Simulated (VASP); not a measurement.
# CoSi (Pm-3m) in VASP: notebook

CoSi is run at these levels: PBE; tasks: single point.

Program: VASP 6.6.1. These are calculated values, not measurements. Logs are shortened: lines on timing, memory, paths and dates and some standing lists are left out, and cuts for length are marked.

### Step 1. The cell of the first run

It takes space group Pm-3m (No. 221, cubic). The conventional cell has a = 2.635 Å, b = 2.635 Å, c = 2.635 Å, α = 90.00°, β = 90.00°, γ = 90.00°. Co (site symmetry m-3m) has 8 Si at 2.28 Å and 6 Co at 2.63 Å within 3.0 Å. Within 3.0 Å of Si (site symmetry m-3m) lie 8 Co at 2.28 Å and 6 Si at 2.63 Å.

### Step 2. Single point, PBE (9.14 Å³/atom)

INCAR

```
ALGO = Normal ; EDIFF = 1E-6
ENCUT = 520 ; GGA = PE
ISIF = 2 ; ISMEAR = -1
LASPH = T ; LCHARG = T
LELF = T ; LREAL = F
LVHAR = T ; LWAVE = F
NBANDS = 14 ; NELM = 80
PREC = Accurate ; SIGMA = 0.03
```

KPOINTS

```
k-points
0
Gamma
  14 14 14
```

POSCAR

```
CoSi
1.0
    2.6346693552      0.0000000000      0.0000000000
    0.0000000000      2.6346693552      0.0000000000
    0.0000000000      0.0000000000      2.6346693552
Co Si
1 1
Direct
    0.0000000000      0.0000000000      0.0000000000
    0.5000000000      0.5000000000      0.5000000000
```

Potentials or basis: VASP PAW PBE potentials, release 64 (Co, Si).

Command:

```sh
$ cat potpaw_PBE.64/Co/POTCAR potpaw_PBE.64/Si/POTCAR > POTCAR
$ mpirun -np 1 vasp_std > vasp.out
```

OUTCAR:

```text
EDIFF = 1E-6
   ENCUT = 520
   GGA = PE
   ISIF = 2
   ISMEAR = -1
   LASPH = T
   LREAL = F
   NELM = 80
   PREC = Accurate

 ion  position               nearest neighbor table
   1  0.000  0.000  0.000-   2 2.28   2 2.28   2 2.28   2 2.28   2 2.28   2 2.28   2 2.28   2 2.28

   2  0.500  0.500  0.500-   1 2.28   1 2.28   1 2.28   1 2.28   1 2.28   1 2.28   1 2.28   1 2.28

  LATTYP: Found a simple cubic cell.
 ALAT       =     2.6346693552

  Lattice vectors:

 A1 = (   2.6346693552,   0.0000000000,   0.0000000000)
 A2 = (   0.0000000000,   2.6346693552,   0.0000000000)
 A3 = (   0.0000000000,   0.0000000000,   2.6346693552)

Analysis of symmetry for initial positions (statically):
=====================================================================
 Subroutine PRICEL returns:
 Original cell was already a primitive cell.

 Routine SETGRP: Setting up the symmetry group for a
 simple cubic supercell.

 Subroutine GETGRP returns: Found 48 space group operations
 (whereof 48 operations were pure point group operations)
 out of a pool of 48 trial point group operations.

The static configuration has the point symmetry O_h .

Analysis of symmetry for dynamics (positions and initial velocities):
=====================================================================
 Subroutine PRICEL returns:
 Original cell was already a primitive cell.

 Routine SETGRP: Setting up the symmetry group for a
 simple cubic supercell.

 Subroutine GETGRP returns: Found 48 space group operations
 (whereof 48 operations were pure point group operations)
 out of a pool of 48 trial point group operations.

The dynamic configuration has the point symmetry O_h .

 Subroutine INISYM returns: Found 48 space group operations
 (whereof 48 operations are pure point group operations),
 and found     1 'primitive' translations

----------------------------------------------------------------------------------------

                                     Primitive cell

  volume of cell :      18.2885

  direct lattice vectors                    reciprocal lattice vectors
     2.634669355  0.000000000  0.000000000     0.379554269  0.000000000  0.000000000
     0.000000000  2.634669355  0.000000000     0.000000000  0.379554269  0.000000000
[... 91 lines left out ...]
   ISIF   =      2    stress and relaxation
   ISYM   =      2    0-nonsym 1-usesym 2-fastsym
   POTIM  = 0.5000    time-step for ionic-motion
   TEBEG  =    0.0;   TEEND  =   0.0 temperature during run
   PSTRESS=    0.0 pullay stress
   NELECT =      13.0000    total number of electrons
   NUPDOWN=      -1.0000    fix difference up-down
   EMIN   =  10.00;   EMAX   =-10.00  energy-range for DOS
   EFERMI =   0.00;   METHOD = LEGACY
   ISMEAR =    -1;   SIGMA  =   0.03  broadening in eV -4-tet -1-fermi 0-gaus
   EFERMI_NEDOS =   21; number of points for ismear=-14 and -15
   IALGO  =     38    algorithm
   IMIX   =      4    mixing-type and parameters
     AMIX     =   0.40;   BMIX     =  1.00
     AMIX_MAG =   1.60;   BMIX_MAG =  1.00
  volume/ion in A,a.u.               =       9.14        61.71
  Fermi-wavevector in a.u.,A,eV,Ry     =   1.461044  2.760972 29.043653  2.134648
  Thomas-Fermi vector in A             =   2.577422
   LORBIT       =      0    0 simple, 1 ext, 2 COOP (PROOUT), +10 PAW based schemes
   GGA     = PE    functional components
   LHFCALC =     F    Hartree Fock is set to
   AEXX    =    0.0000 exact exchange contribution
   IVDW    =     0    specifies the selected vdW correction
   LEPSILON=     F    determine dielectric tensor
   LRPA    =     F    only Hartree local field effects (RPA)
 non-spin polarized calculation
  energy-cutoff  :      520.00
  volume of cell :       18.29
 maximum number of plane-waves:       508
 NGX is ok and might be reduce to    20
   NGX =  9   NGY =  9   NGZ =  9

 number of electron      12.9999992 magnetization

 Free energy of the ion-electron system (eV)
  ---------------------------------------------------
  ext. energy  EPLUGINS =         0.00000000
  ---------------------------------------------------
  free energy    TOTEN  =       -12.84562582 eV

  energy without entropy =      -12.84054476  energy(sigma->0) =      -12.84308529

 E-fermi :  15.5873     XC(G=0): -13.7875

 val. band max:       15.5824603045   @ k =   0.2857   0.0000   0.0000
 cond. band min:      15.5890772607   @ k =   0.4286   0.2143   0.2143
 fundamental gap:      0.0066169563
 Fermi energy:        15.5873084000

 k-point     1 :       0.0000    0.0000    0.0000
  band No.  band energies     occupation
      1      -0.1463      2.00000
      2      10.8201      2.00000
      3      10.8201      2.00000
      4      14.0321      2.00000
      5      14.0321      2.00000
      6      14.0321      2.00000
      7      19.1480      0.00000
      8      19.1480      0.00000
      9      19.1480      0.00000
     10      23.6582      0.00000
     11      23.6582      0.00000
     12      30.9190      0.00000
     13      37.0479      0.00000
     14      37.0479      0.00000
[... 377 lines left out ...]
      1       3.3531      2.00000
      2       8.4386      2.00000
      3      11.0662      2.00000
      4      12.3360      2.00000
      5      12.8458      2.00000
      6      13.6285      2.00000
      7      15.5123      1.84810
      8      18.8513      0.00000
      9      23.0310      0.00000
     10      23.7985      0.00000
     11      26.6150      0.00000
     12      29.3391      0.00000
     13      32.3796      0.00000
     14      33.6092      0.00000

 [... further k-points ...]

------------------------ aborting loop because EDIFF is reached ----------------------------------------

  FORCE on cell =-STRESS in cart. coord.  units (eV):
  Direction    XX          YY          ZZ          XY          YZ          ZX
  --------------------------------------------------------------------------------------
  -------------------------------------------------------------------------------------
  Total        5.6646569      5.6646569      5.6646569     -0.0000000     -0.0000000     -0.0000000
  in kB      496.2560732    496.2560732    496.2560732     -0.0000000     -0.0000000     -0.0000000
  external PRESSURE =     496.2560732 kB  Pullay stress =       0.0000000 kB

 VOLUME and BASIS-vectors are now :
 -----------------------------------------------------------------------------
  energy-cutoff  :      520.00
  volume of cell :       18.29
      direct lattice vectors                 reciprocal lattice vectors
     2.634669355  0.000000000  0.000000000     0.379554269  0.000000000  0.000000000
     0.000000000  2.634669355  0.000000000     0.000000000  0.379554269  0.000000000
     0.000000000  0.000000000  2.634669355     0.000000000  0.000000000  0.379554269

 POSITION                                       TOTAL-FORCE (eV/Angst)
 -----------------------------------------------------------------------------------
      0.00000      0.00000      0.00000         0.000000      0.000000      0.000000
      1.31733      1.31733      1.31733         0.000000      0.000000      0.000000
 -----------------------------------------------------------------------------------
    total drift:                               -0.000000      0.000000      0.000000

  FREE ENERGIE OF THE ION-ELECTRON SYSTEM (eV)
  ---------------------------------------------------
  free  energy   TOTEN  =       -12.8456258221 eV

  energy  without entropy=      -12.8405447591  energy(sigma->0) =      -12.84308529
```

Run time: 19 s. Hardware: 1 thread of Intel Xeon Platinum 8259CL at 2.50GHz (Skylake/Cascade Lake), shared host; peak memory 0.15 GiB.

Results:

```
Free energy            : -12.8456 eV
Pressure               : 49.6 GPa
Band gap on the k mesh : zero (an odd number of electrons rules out a gap without spin polarisation)
```

Caveat: the cell stands under pressure; the run has no spin polarisation.

### Step 3. Single point, PBE (9.68 Å³/atom)

This run uses another cell than the first one, of 9.68 Å³/atom.

INCAR

```
ALGO     = Normal         # electronic algorithm
EDIFF    = 1E-6           # SCF threshold, eV
ENCUT    = 520            # plane-wave cutoff, eV
GGA      = PE             # functional
ISIF     = 2              # what is computed and relaxed
ISMEAR   = -1             # smearing method
LASPH    = T              # aspherical terms in the spheres
LCHARG   = T              # write CHGCAR
LELF     = T              # ELF
LREAL    = F              # projectors in reciprocal space
LVHAR    = T            
LWAVE    = F              # write WAVECAR
NBANDS   = 14             # bands
NELM     = 100            # most SCF steps
PREC     = Accurate       # precision mode
SIGMA    = 0.03           # smearing width, eV
```

KPOINTS is that of step 2.

POSCAR

```
CoSi
1.0
    2.6853484520      0.0000000000      0.0000000000
    0.0000000000      2.6853484520      0.0000000000
    0.0000000000      0.0000000000      2.6853484520
Co Si
1 1
Direct
    0.0000000000      0.0000000000      0.0000000000
    0.5000000000      0.5000000000      0.5000000000
```

Potentials or basis: VASP PAW PBE potentials, release 64 (Co, Si).

Command:

```sh
$ cat potpaw_PBE.64/Co/POTCAR potpaw_PBE.64/Si/POTCAR > POTCAR
$ mpirun -np 1 vasp_std > vasp.out
```

Run time: 19 s. Hardware: 1 thread of Intel Xeon Platinum 8259CL at 2.50GHz (Skylake/Cascade Lake), shared host; peak memory 0.15 GiB.

Results (log left out):

* Free energy: -13.1017 eV
* Pressure: 27.7 GPa
* Band gap on the k mesh: zero (an odd number of electrons rules out a gap without spin polarisation)

Levels at points of the mesh, in eV from the Fermi level:
```
           k point  band 3  band 4  band 5  band 6  band 7  band 8  band 9  band 10  band 11  band 12
(0.00, 0.00, 0.00)   -4.35   -1.42   -1.42   -1.42    3.38    3.38    3.38     7.93     7.93    14.16
(0.50, 0.00, 0.00)   -3.40   -2.90   -2.90   -1.23   -0.16    6.57    9.15     9.15     9.92     9.92
(0.50, 0.50, 0.00)   -5.68   -4.43   -2.40   -2.40   -0.51    2.15    2.29     9.05    14.38    15.45
(0.50, 0.50, 0.50)   -6.54   -0.95   -0.46   -0.46    1.23    1.23    1.23     4.15     4.15     4.15
```

Caveat: the cell stands under pressure; the run has no spin polarisation. Spin polarisation is off, so any magnetic state and its effect on volume and gap are missing.

### Step 4. Single point, PBE (10.22 Å³/atom)

This run uses another cell than the first one, of 10.22 Å³/atom.

INCAR

```
  PREC = Accurate
  ENCUT = 520
  EDIFF = 1E-6
  ISMEAR = -1
  SIGMA = 0.03
  LREAL = False
  LASPH = True
  NELM = 100
  ALGO = Normal
  ISIF = 2
  LWAVE = False
  LCHARG = False
  GGA = PE
  NBANDS = 14
```

KPOINTS

```
regular mesh
0
Gamma
  14 14 14
```

POSCAR

```
CoSi
1.0
    2.7341836370      0.0000000000      0.0000000000
    0.0000000000      2.7341836370      0.0000000000
    0.0000000000      0.0000000000      2.7341836370
Co Si
1 1
Direct
    0.0000000000      0.0000000000      0.0000000000
    0.5000000000      0.5000000000      0.5000000000
```

Command:

```sh
$ cat potpaw_PBE.64/Co/POTCAR potpaw_PBE.64/Si/POTCAR > POTCAR
$ mpirun -np 1 vasp_std > vasp.out
```

Wall time 18 s (1 thread of Intel Xeon Platinum 8259CL at 2.50GHz (Skylake/Cascade Lake), shared host); peak memory 0.15 GiB.

It converged, with:

* Free energy: -13.2307 eV
* Pressure: 11.4 GPa
* Band gap on the k mesh: zero (an odd number of electrons rules out a gap without spin polarisation)

Levels at points of the mesh, in eV from the Fermi level:
| k point | band 5 | band 6 | band 7 | band 8 | band 9 | band 10 |
| --- | --- | --- | --- | --- | --- | --- |
| (0.00, 0.00, 0.00) | -1.30 | -1.30 | 3.22 | 3.22 | 3.22 | 7.79 |
| (0.50, 0.00, 0.00) | -2.68 | -1.13 | -0.15 | 6.66 | 8.64 | 8.64 |
| (0.50, 0.50, 0.00) | -2.19 | -2.19 | -0.46 | 1.89 | 2.17 | 8.58 |
| (0.50, 0.50, 0.50) | -0.42 | -0.42 | 1.33 | 1.33 | 1.33 | 3.91 |

Caveat: the cell stands under pressure; the run has no spin polarisation.

### Step 5. Summary

| cell | gap on the mesh (eV) | pressure (GPa) |
| --- | --- | --- |
| a = 2.635 Å, 2 atoms | none | 49.6 |
| a = 2.685 Å, 2 atoms | none | 27.7 |
| a = 2.734 Å, 2 atoms | none | 11.4 |

Alike in all rows: task single point; level PBE; potentials or basis VASP PAW PBE potentials, release 64 (Co, Si); no spin polarisation; k mesh 14 × 14 × 14; cutoff (eV) 520; smearing fermi-dirac 0.03 eV.

Caveats: the cell stands under pressure; the run has no spin polarisation.

Total energies depend on the potentials used, so only differences within one code and one set of settings carry meaning.
